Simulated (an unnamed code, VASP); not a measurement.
**Two plane-wave programs on W**

```
W
1.0
    -1.61566    1.61566    1.56790
     1.61566   -1.61566    1.56790
     1.61566    1.61566   -1.56790
W
1
Direct
  0.00000 0.00000 0.00000
```

Change from the starting cell: strain +0.015 along x and y, -0.015 along z, atoms carried along.

Alike in both runs: task single point; functional PBE; k mesh 26 × 26 × 26; occupations gaussian, width 0.15 eV; no spin polarisation.

```csv
,VASP,unnamed code
version,VASP 6.6.1,unnamed code
potentials or method,"VASP PAW PBE potentials, release 64 (W_sv)","scalar-relativistic, plane waves, PAW"
plane-wave cutoff (eV),520,420
valence electrons in the cell,14,14
```

|  | VASP | unnamed code | unnamed code less VASP |
| --- | --- | --- | --- |
| gap on the k mesh at the Fermi level (eV) | none | none | - |
| pressure (GPa) | -3.7 | -4.2 | -0.40 |
| traceless stress, the component that is largest in VASP (GPa) | 6.07 | 6.07 | +0.001 |

A gap of «none» marks a metal or a gap that the smearing closes.

Neither program's run includes spin-orbit coupling.

Cost of the runs:

- unnamed code: 5.3 s of wall time on 2 threads of an AMD EPYC 7R43 (Zen 3), started by `dft run input.yaml --threads 2 --pin off --max-ram 5120MiB --backend cpu --events-out ev --progress --plain --runs-dir out`.

Each run was timed once on a host shared with other jobs, which can slow it. A time includes anything else that the run computed. The unnamed code was a development build. These times show the scale of the cost.
